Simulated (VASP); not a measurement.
Wanted: the native input for a VASP 6.6.1 run.

| Property | Result |
| --- | --- |
| Task | relaxation of cell and atoms |
| Functional | PBE |
| Potentials or basis | VASP PAW PBE potentials, release 64 (Al, O) |
| Cutoff | 600 eV |
| k mesh | 10 × 10 × 10 |
| Occupations | gaussian, width 0.1 eV |
| Spin | collinear spin, ferromagnetic start |
| Starting moments | [0.0, 0.0, 0.46, 0.46, 0.46, 0.46] μB |
| Dipole correction | no |
| Further INCAR settings | ALGO = Normal; EDIFF = 1e-06; IBRION = 2; EDIFFG = -0.01; NSW = 100; ISIF = 3 |

The structure of AlO2 lies in POSCAR:

```
AlO2
1.0
    4.0785518473      0.0000000000      0.0000000000
    0.0000000000      4.0785518473      0.0000000000
    0.0000000000      0.0000000000      4.0785518473
Al O
2 4
Direct
    0.0000000000      0.0000000000      0.0000000000
    0.5000000000      0.5000000000      0.5000000000
    0.7500000000      0.2500000000      0.7500000000
    0.2500000000      0.7500000000      0.7500000000
    0.2500000000      0.2500000000      0.2500000000
    0.7500000000      0.7500000000      0.2500000000
```

The cell was generated, and may not be a known phase.

These files were run (other wordings do the same):

INCAR

```
SYSTEM = AlO2
ALGO = Normal ; EDIFF = 1E-6
EDIFFG = -0.01 ; ENCUT = 600
GGA = PE ; IBRION = 2
ISIF = 3 ; ISMEAR = 0
ISPIN = 2 ; LASPH = .True.
LCHARG = .False. ; LORBIT = 11
LREAL = .False. ; LWAVE = .False.
MAGMOM = 0 0 0.46 0.46 0.46 0.46 ; NELM = 150
NSW = 100 ; PREC = Accurate
SIGMA = 0.1
```

KPOINTS

```
k-points
0
Gamma
  10 10 10
  0 0 0
```

Potentials or basis: VASP PAW PBE potentials, release 64 (Al, O).

Launch:

```bash
$ cat potpaw_PBE.64/Al/POTCAR potpaw_PBE.64/O/POTCAR > POTCAR
$ mpirun -np 1 vasp_std > vasp.out
```

Results of the run:

The pressure after relaxing is 0.0 GPa. The band gap on the k mesh is zero (filled and empty bands overlap). The net moment is 2.00 μB per cell and the site moments are Al -0.01; O +0.42 μB. The valence electrons inside the program's atomic spheres are Al 0.77; O 5.03.

Caveat: the relaxation stopped at its first step, so nothing moved.

Wall time 91 s on 1 thread of Intel(R) Xeon(R) Platinum 8488C (Sapphire Rapids), with other jobs on the host, peak memory 0.32 GiB.
